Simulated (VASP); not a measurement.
## TaBe: relaxation of cell and atoms with PBE

Crystal: TaBe.

```xyz
4
Lattice="0.0000 3.0646 3.0646 3.0646 0.0000 3.0646 3.0646 3.0646 0.0000" Properties=species:S:1:pos:R:3 pbc="T T T"
Ta    0.0000    0.0000    0.0000
Ta    1.5323    1.5323    1.5323
Be    3.0646    3.0646    3.0646
Be    4.5969    4.5969    4.5969
```

```
Program                : VASP 6.6.1
Task                   : relaxation of cell and atoms
Functional             : PBE
Potentials or basis    : VASP PAW PBE potentials, release 64 (Ta_pv, Be)
Cutoff                 : 600 eV
k mesh                 : 14 × 14 × 14
Occupations            : gaussian, width 0.1 eV
Spin                   : no spin polarisation
Dipole correction      : no
Further INCAR settings : ALGO = Fast; EDIFF = 1e-07; IBRION = 2; EDIFFG = -0.01; NSW = 100; ISIF = 3
```

```
Relaxed volume                        : 14.44 Å³/atom
Relaxed cell                          : a = 4.339 Å, b = 4.339 Å, c = 4.339 Å, α = 60.00°, β = 60.00°, γ = 60.00°
Space group after relaxing (to 0.1 Å) : Fd-3m (No. 227)
Energy gained by relaxing             : 0.1 meV/atom
Ionic steps                           : 3
Pressure after relaxing               : 0.0 GPa
Band gap on the k mesh                : zero (bands 13 and 14 overlap by 1.07 eV)
```

Step by step:
```
step  energy change (eV)  largest force (eV/Å)  pressure (GPa)  volume (Å³)
   1              0.0000                0.0000            0.45        57.56
   2             -0.0001                0.0000           -0.36        57.90
   3             -0.0003                0.0000            0.01        57.75
```

Final structure:
```
Ta Be
1.0
     0.00000    3.06789    3.06789
     3.06789    0.00000    3.06789
     3.06789    3.06789    0.00000
Ta Be
2 2
Direct
  0.00000 0.00000 0.00000
  0.25000 0.25000 0.25000
  0.50000 0.50000 0.50000
  0.75000 0.75000 0.75000
```

Levels at points of the mesh, in eV from the Fermi level:
```csv
k point,band 10,band 11,band 12,band 13,band 14,band 15,band 16,band 17
"(0.00, 0.00, 0.00)",-1.77,-1.63,-1.63,-0.26,-0.26,-0.26,4.86,5.03
"(0.50, 0.00, 0.00)",-2.91,-0.99,-0.99,-0.71,2.07,2.07,2.16,3.77
"(0.50, 0.50, 0.00)",-2.44,-1.46,-1.46,0.26,0.26,1.31,1.31,3.57
```

Wall time 13 min on 1 thread of Oxide Virtual Turin-like Processor, on a shared host, peak memory 0.27 GiB.

Caveat: spin-orbit coupling is left out, which moves the levels of the heavy elements.
